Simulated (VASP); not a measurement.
# Hg (Pm-3m) in VASP: single point with PBEsol

Aim: the single point of Hg with PBEsol.

All numbers are computed with VASP 6.6.1; they aren't measurements. Logs are shortened: lines on timing, memory, paths and dates and some standing lists are left out, and cuts for length are marked.

**1. The cell of the first run**

The structure is cubic, space group Pm-3m (No. 221). Conventional cell: a = 4.850 Å, b = 4.850 Å, c = 4.850 Å, α = 90.00°, β = 90.00°, γ = 90.00°.

**2. Single point, PBEsol**

The input, INCAR:

```
SYSTEM = Hg
PREC = Accurate
ENCUT = 500
EDIFF = 1E-6
ISMEAR = -1
SIGMA = 0.1
LREAL = .FALSE.
LASPH = .TRUE.
NELM = 120
ALGO = Normal
ISIF = 2
LWAVE = .FALSE.
LCHARG = .TRUE.
GGA = PS
LELF = .TRUE.
LVHAR = .TRUE.
NBANDS = 12
GGA_COMPAT = .FALSE.
```

The input, KPOINTS:

```
Automatic mesh
0
G
  5 5 5
  0 0 0
```

The input, POSCAR:

```
Hg
1.0
    4.8502670000      0.0000000000      0.0000000000
    0.0000000000      4.8502670000      0.0000000000
    0.0000000000      0.0000000000      4.8502670000
Hg
1
Direct
    0.0000000000      0.0000000000      0.0000000000
```

Potentials or basis: VASP PAW PBE potentials, release 64 (Hg).

Started as:

```bash
$ cat potpaw_PBE.64/Hg/POTCAR > POTCAR
$ mpirun -np 1 vasp_std > vasp.out
```

OUTCAR:

```text
SYSTEM = Hg
   PREC = Accurate
   ENCUT = 500
   EDIFF = 1E-6
   ISMEAR = -1
   LREAL = .FALSE.
   LASPH = .TRUE.
   NELM = 120
   ISIF = 2
   GGA = PS

 ion  position               nearest neighbor table
   1  0.000  0.000  0.000-

  LATTYP: Found a simple cubic cell.
 ALAT       =     4.8502670000

  Lattice vectors:

 A1 = (   4.8502670000,   0.0000000000,   0.0000000000)
 A2 = (   0.0000000000,   4.8502670000,   0.0000000000)
 A3 = (   0.0000000000,   0.0000000000,   4.8502670000)

Analysis of symmetry for initial positions (statically):
=====================================================================
 Subroutine PRICEL returns:
 Original cell was already a primitive cell.

 Routine SETGRP: Setting up the symmetry group for a
 simple cubic supercell.

 Subroutine GETGRP returns: Found 48 space group operations
 (whereof 48 operations were pure point group operations)
 out of a pool of 48 trial point group operations.

The static configuration has the point symmetry O_h .

Analysis of symmetry for dynamics (positions and initial velocities):
=====================================================================
 Subroutine PRICEL returns:
 Original cell was already a primitive cell.

 Routine SETGRP: Setting up the symmetry group for a
 simple cubic supercell.

 Subroutine GETGRP returns: Found 48 space group operations
 (whereof 48 operations were pure point group operations)
 out of a pool of 48 trial point group operations.

The dynamic configuration has the point symmetry O_h .

 Subroutine INISYM returns: Found 48 space group operations
 (whereof 48 operations are pure point group operations),
 and found     1 'primitive' translations

----------------------------------------------------------------------------------------

                                     Primitive cell

  volume of cell :     114.1030

  direct lattice vectors                    reciprocal lattice vectors
     4.850267000  0.000000000  0.000000000     0.206174217  0.000000000  0.000000000
     0.000000000  4.850267000  0.000000000     0.000000000  0.206174217  0.000000000
     0.000000000  0.000000000  4.850267000     0.000000000  0.000000000  0.206174217

  length of vectors
     4.850267000  4.850267000  4.850267000     0.206174217  0.206174217  0.206174217

  position of ions in fractional coordinates (direct lattice)
     0.000000000  0.000000000  0.000000000

  ion indices of the primitive-cell ions
   primitive index   ion index
                 1           1

----------------------------------------------------------------------------------------

 KPOINTS: Automatic mesh

Automatic generation of k-mesh.
 Grid dimensions read from file:
 generate k-points for:    5    5    5

 Generating k-lattice:

  Cartesian coordinates                     Fractional coordinates (reciprocal lattice)
     0.041234843  0.000000000  0.000000000     0.200000000  0.000000000  0.000000000
     0.000000000  0.041234843  0.000000000     0.000000000  0.200000000  0.000000000
     0.000000000  0.000000000  0.041234843     0.000000000  0.000000000  0.200000000

  Length of vectors
     0.041234843  0.041234843  0.041234843

  Shift w.r.t. Gamma in fractional coordinates (k-lattice)
     0.000000000  0.000000000  0.000000000

 Subroutine IBZKPT returns following result:
 ===========================================

 Found     10 irreducible k-points:

 Following reciprocal coordinates:
            Coordinates               Weight
  0.000000  0.000000  0.000000      1.000000
  0.200000  0.000000  0.000000      6.000000
  0.400000  0.000000  0.000000      6.000000
  0.200000  0.200000  0.000000     12.000000
  0.400000  0.200000  0.000000     24.000000
  0.400000  0.400000  0.000000     12.000000
  0.200000  0.200000  0.200000      8.000000
  0.400000  0.200000  0.200000     24.000000
  0.400000  0.400000  0.200000     24.000000
  0.400000  0.400000  0.400000      8.000000
   k-points           NKPTS =     10   k-points in BZ     NKDIM =     10   number of bands    NBANDS=     12
   number of dos      NEDOS =    301   number of ions     NIONS =      1
   total plane-waves  NPLWV =  46656
   dimension x,y,z NGX =    36 NGY =   36 NGZ =   36
   dimension x,y,z NGXF=    72 NGYF=   72 NGZF=   72
   ions per type =               1
   NGX,Y,Z   is equivalent  to a cutoff of  12.34, 12.34, 12.34 a.u.
   NGXF,Y,Z  is equivalent  to a cutoff of  24.68, 24.68, 24.68 a.u.
 SYSTEM =  Hg
   PREC   = accura    normal or accurate (medium, high low for compatibility)
   ISTART =      0    job   : 0-new  1-cont  2-samecut
   ICHARG =      2    charge: 1-file 2-atom 10-const
   ISPIN  =      1    spin polarized calculation?
   LNONCOLLINEAR =      F non collinear calculations
   LSORBIT =      F    spin-orbit coupling
   LASPH  =      T    aspherical Exc in radial PAW
   ENCUT  =  500.0 eV  36.75 Ry    6.06 a.u.   8.84  8.84  8.84*2*pi/ulx,y,z
   NELM   =    120;   NELMIN=  2; NELMDL= -5     # of ELM steps
   EDIFF  = 0.1E-05   stopping-criterion for ELM
   LREAL  =      F    real-space projection
   EDIFFG = 0.1E-04   stopping-criterion for IOM
   NSW    =      0    number of steps for IOM
   IBRION =     -1    ionic relax: 0-MD 1-quasi-New 2-CG
   NFREE  =      0    steps in history (QN), initial steepest desc. (CG)
   ISIF   =      2    stress and relaxation
   ISYM   =      2    0-nonsym 1-usesym 2-fastsym
   POTIM  = 0.5000    time-step for ionic-motion
   TEBEG  =    0.0;   TEEND  =   0.0 temperature during run
   PSTRESS=    0.0 pullay stress
   NELECT =      12.0000    total number of electrons
   NUPDOWN=      -1.0000    fix difference up-down
   EMIN   =  10.00;   EMAX   =-10.00  energy-range for DOS
   EFERMI =   0.00;   METHOD = LEGACY
   ISMEAR =    -1;   SIGMA  =   0.10  broadening in eV -4-tet -1-fermi 0-gaus
   EFERMI_NEDOS =   21; number of points for ismear=-14 and -15
   IALGO  =     38    algorithm
   IMIX   =      4    mixing-type and parameters
     AMIX     =   0.40;   BMIX     =  1.00
     AMIX_MAG =   1.60;   BMIX_MAG =  1.00
  volume/ion in A,a.u.               =     114.10       770.00
  Fermi-wavevector in a.u.,A,eV,Ry     =   0.772745  1.460277  8.124515  0.597135
  Thomas-Fermi vector in A             =   1.874442
   LORBIT       =      0    0 simple, 1 ext, 2 COOP (PROOUT), +10 PAW based schemes
   GGA     = PS    functional components
   LHFCALC =     F    Hartree Fock is set to
   AEXX    =    0.0000 exact exchange contribution
   IVDW    =     0    specifies the selected vdW correction
   LEPSILON=     F    determine dielectric tensor
   LRPA    =     F    only Hartree local field effects (RPA)
 non-spin polarized calculation
  energy-cutoff  :      500.00
  volume of cell :      114.10
 maximum number of plane-waves:      2945
 NGX is ok and might be reduce to    36
   NGX = 17   NGY = 17   NGZ = 17

 number of electron      12.0000003 magnetization

 Free energy of the ion-electron system (eV)
  ---------------------------------------------------
  ext. energy  EPLUGINS =         0.00000000
  ---------------------------------------------------
  free energy    TOTEN  =        -0.04581747 eV

  energy without entropy =       -0.04581747  energy(sigma->0) =       -0.04581747

 E-fermi :  -2.9736     XC(G=0):  -4.2150

 val. band max:       -5.0889880315   @ k =   0.4000   0.4000   0.4000
 cond. band min:      -0.8771554130   @ k =   0.4000   0.0000   0.0000
 fundamental gap:      4.2118326185
 Fermi energy:        -2.9735510381

 k-point     1 :       0.0000    0.0000    0.0000
  band No.  band energies     occupation
      1      -8.5789      2.00000
      2      -8.5789      2.00000
      3      -8.5172      2.00000
      4      -8.5172      2.00000
      5      -8.5172      2.00000
      6      -6.0941      2.00000
      7       1.8937      0.00000
      8       1.8937      0.00000
      9       1.8937      0.00000
     10       2.3885      0.00000
     11       4.8451      0.00000
     12       4.8451      0.00000

 k-point     2 :       0.2000    0.0000    0.0000
  band No.  band energies     occupation
      1      -8.5779      2.00000
      2      -8.5606      2.00000
      3      -8.5230      2.00000
      4      -8.5230      2.00000
      5      -8.5167      2.00000
      6      -5.9699      2.00000
      7       0.3544      0.00000
      8       2.0533      0.00000
      9       2.0533      0.00000
     10       3.2303      0.00000
     11       5.0649      0.00000
     12       6.2148      0.00000

 k-point     3 :       0.4000    0.0000    0.0000
  band No.  band energies     occupation
      1      -8.5763      2.00000
      2      -8.5323      2.00000
      3      -8.5323      2.00000
      4      -8.5319      2.00000
      5      -8.5160      2.00000
      6      -5.7300      2.00000
      7      -0.8772      0.00000
      8       2.3608      0.00000
      9       2.3608      0.00000
     10       3.9444      0.00000
     11       5.6883      0.00000
     12       5.7211      0.00000
[... 76 lines left out ...]
 k-point     9 :       0.4000    0.4000    0.2000
  band No.  band energies     occupation
      1      -8.5507      2.00000
      2      -8.5379      2.00000
      3      -8.5377      2.00000
      4      -8.5331      2.00000
      5      -8.5009      2.00000
      6      -5.2907      2.00000
      7      -0.1206      0.00000
      8      -0.0133      0.00000
      9       1.5438      0.00000
     10       3.0964      0.00000
     11       5.1124      0.00000
     12       5.3413      0.00000

 k-point    10 :       0.4000    0.4000    0.4000
  band No.  band energies     occupation
      1      -8.5494      2.00000
      2      -8.5491      2.00000
      3      -8.5491      2.00000
      4      -8.5002      2.00000
      5      -8.5002      2.00000
      6      -5.0890      2.00000
      7       0.2350      0.00000
      8       0.3589      0.00000
      9       0.3589      0.00000
     10       3.4879      0.00000
     11       4.0037      0.00000
     12       4.0037      0.00000

------------------------ aborting loop because EDIFF is reached ----------------------------------------

  FORCE on cell =-STRESS in cart. coord.  units (eV):
  Direction    XX          YY          ZZ          XY          YZ          ZX
  --------------------------------------------------------------------------------------
  -------------------------------------------------------------------------------------
  Total       -0.0888285     -0.0888285     -0.0888285      0.0000000     -0.0000000      0.0000000
  in kB       -1.2472852     -1.2472852     -1.2472852      0.0000000     -0.0000000      0.0000000
  external PRESSURE =      -1.2472852 kB  Pullay stress =       0.0000000 kB

 VOLUME and BASIS-vectors are now :
 -----------------------------------------------------------------------------
  energy-cutoff  :      500.00
  volume of cell :      114.10
      direct lattice vectors                 reciprocal lattice vectors
     4.850267000  0.000000000  0.000000000     0.206174217  0.000000000  0.000000000
     0.000000000  4.850267000  0.000000000     0.000000000  0.206174217  0.000000000
     0.000000000  0.000000000  4.850267000     0.000000000  0.000000000  0.206174217

 POSITION                                       TOTAL-FORCE (eV/Angst)
 -----------------------------------------------------------------------------------
      0.00000      0.00000      0.00000         0.000000      0.000000      0.000000
 -----------------------------------------------------------------------------------
    total drift:                                0.000000     -0.000000     -0.000000

  FREE ENERGIE OF THE ION-ELECTRON SYSTEM (eV)
  ---------------------------------------------------
  free  energy   TOTEN  =        -0.0458174694 eV

  energy  without entropy=       -0.0458174688  energy(sigma->0) =       -0.04581747
```

Run time: 16 s. Hardware: 1 thread of Intel Xeon 8259CL, shared host; peak memory 0.2 GiB.

Results:

```
Free energy            : -0.0458 eV
Pressure               : -0.1 GPa
Band gap on the k mesh : 4.21 eV, indirect (least direct gap 4.85 eV)
```

Levels at points of the mesh, in eV from the valence-band top:
```tsv
k point	band 4	band 5	band 6	band 7	band 8	band 9
(0.00, 0.00, 0.00)	-3.43	-3.43	-1.01	6.98	6.98	6.98
```

Caveat: the PAW data sets were made with another functional, which shifts forces and pressure a little; spin-orbit coupling is left out, which moves the levels of the heavy elements. A k mesh can miss the band edges.
